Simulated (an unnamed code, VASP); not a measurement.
**Two plane-wave programs on TaN**

File INCAR:

```
SYSTEM = TaN
PREC = Accurate ; ENCUT = 600
EDIFF = 1E-6 ; ISMEAR = 0
SIGMA = 0.15 ; LREAL = .False.
LASPH = .True. ; NELM = 120
ALGO = Normal ; ISIF = 2
LWAVE = .False. ; LCHARG = .True.
LELF = .True. ; LVHAR = .True.
NBANDS = 16 ; GGA_COMPAT = .False.
```

KPOINTS

```
regular mesh
0
Gamma
  18 18 18
  0 0 0
```

The input POSCAR:

```
TaN
1.0
    0.0000000000      2.1738356505      2.1738356505
    2.1738356505      0.0000000000      2.1738356505
    2.1738356505      2.1738356505      0.0000000000
Ta N
1 1
Direct
    0.4989139126      0.5010860874      0.5010860874
    0.0140304995     -0.0140304995     -0.0140304995
```

Input for the unnamed code:

```yaml
crystal:
  lattice:
    - [0.0, 2.1738356505, 2.1738356505]
    - [2.1738356505, 0.0, 2.1738356505]
    - [2.1738356505, 2.1738356505, 0.0]
  atoms:
    - { symbol: Ta, position: [0.4989139126, 0.5010860874, 0.5010860874] }
    - { symbol: "N", position: [0.0140304995, -0.0140304995, -0.0140304995] }
basis:
  ecutwfc: 520.0
kpoints:
  mp_grid: { grid: [18, 18, 18] }
hamiltonian:
  xc: lda
  pseudopotentials: { kind: paw, paw: { folder: soft_1 } }
scf:
  occupations: { method: gaussian, width: 0.15 }
output:
  forces: true
  stress: true
  eigenvalues: true
```

Change from the starting cell: mode 4 frozen in at -0.061 Å and mode 6 at +0.000 Å (largest displacements).

Alike in both runs: task single point; functional LDA; k mesh 18 × 18 × 18; occupations gaussian, width 0.15 eV; no spin polarisation.

|  | VASP | unnamed code |
| --- | --- | --- |
| version | VASP 6.6.1 | unnamed code |
| potentials or method | VASP PAW LDA potentials, release 64 (Ta_sv_GW, N), cutoff 600 eV | scalar-relativistic, plane waves, PAW |
| valence electrons in the cell | 18 | 18 |

VASP gave:

```
gap on the k mesh at the Fermi level (eV)                     : none
pressure (GPa)                                                : 2.2
traceless stress, the component that is largest in VASP (GPa) : 1.61
rms of the force components (eV/Å)                            : 0.346
```

Task: Which values does the unnamed code return?

Result: gap on the k mesh at the Fermi level (eV): none; pressure (GPa): 0.7; traceless stress, the component that is largest in VASP (GPa): 1.60; rms of the force components (eV/Å): 0.341.

LDA's correlation is that of Perdew and Zunger in VASP and of Perdew and Wang (1992) in the unnamed code. Atom by atom the forces differ by 0.005 eV/Å (rms over components). A gap of «none» marks a metal or a gap that the smearing closes.

Spin-orbit coupling is off throughout.

How long it took:

|  | unnamed code | VASP |
| --- | --- | --- |
| wall time | 18 s | not given |
| run on | 1 thread | 1 core |
| processor | AMD EPYC 7R43 (Zen 3) | Intel Xeon Platinum 8375C (Ice Lake) |
| launch command | `dft run input.yaml --threads 1 --pin off --max-ram 2048MiB --backend cpu --events-out ev --progress --plain --runs-dir out` | `mpirun -np 1 vasp_std > vasp.out` |

Each time is that of a single run on a shared host, so it is rough. A run may also have computed things that aren't shown. The unnamed code was a development build.
